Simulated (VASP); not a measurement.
**FePt: single point with PBE**

The system is FePt.

```
CELL_PARAMETERS angstrom
3.05928 0.00000 0.00000
0.00000 3.05928 0.00000
0.00000 0.00000 3.05928
ATOMIC_POSITIONS crystal
Fe 0.00000 0.00000 0.00000
Pt 0.50000 0.50000 0.50000
```

```yaml
Program: VASP 6.6.1
Task: single point
Functional: PBE
Potentials_or_basis: VASP PAW PBE potentials, release 64 (Fe, Pt)
Cutoff: 520 eV
k_mesh: 14 × 14 × 14
Occupations: gaussian, width 0.1 eV
Spin: collinear spin, ferromagnetic start
Starting_moments: "[3.0, 0.0] μB"
Dipole_correction: no
Further_INCAR_settings: ALGO = Fast; EDIFF = 1e-06; NBANDS = 20
```

* Pressure: -0.5 GPa
* Net moment: 3.45 μB per cell
* Site moments: Fe +3.04; Pt +0.35 μB
* Valence electrons inside the program's atomic spheres: Fe 6.94; Pt 9.32

Levels at points of the mesh, in eV from the Fermi level:
Spin up:
```
           k point  band 8  band 9  band 10  band 11  band 12  band 13  band 14  band 15
(0.00, 0.00, 0.00)   -2.11   -0.70    -0.70    -0.70     7.51     7.51     7.51    14.47
(0.50, 0.00, 0.00)   -2.88   -2.40    -1.96    -1.43    -0.11    13.03    14.14    14.14
(0.50, 0.50, 0.00)   -0.97   -0.47    -0.47    -0.36    -0.36     4.25     7.30    14.23
(0.50, 0.50, 0.50)   -2.31   -0.89    -0.89     5.96     6.30     6.62     6.62     6.62
```
Spin down:
```
           k point  band 4  band 5  band 6  band 7  band 8  band 9  band 10  band 11
(0.00, 0.00, 0.00)   -2.46   -2.46   -2.46    0.61    0.61    1.26     1.26     1.26
(0.50, 0.00, 0.00)   -3.01   -3.01   -1.68   -0.80   -0.39   -0.39     0.15     0.31
(0.50, 0.50, 0.00)   -3.78   -0.68   -0.42   -0.16   -0.16    0.80     1.32     1.59
(0.50, 0.50, 0.50)   -1.79   -1.79   -1.79   -0.60   -0.60    1.35     1.35     6.04
```

Wall time 120 s on 1 thread of AMD EPYC 7R13 Processor (Zen 3), with other jobs on the host, peak memory 0.2 GiB.

Caveat: spin-orbit coupling is left out, which moves the levels of the heavy elements.
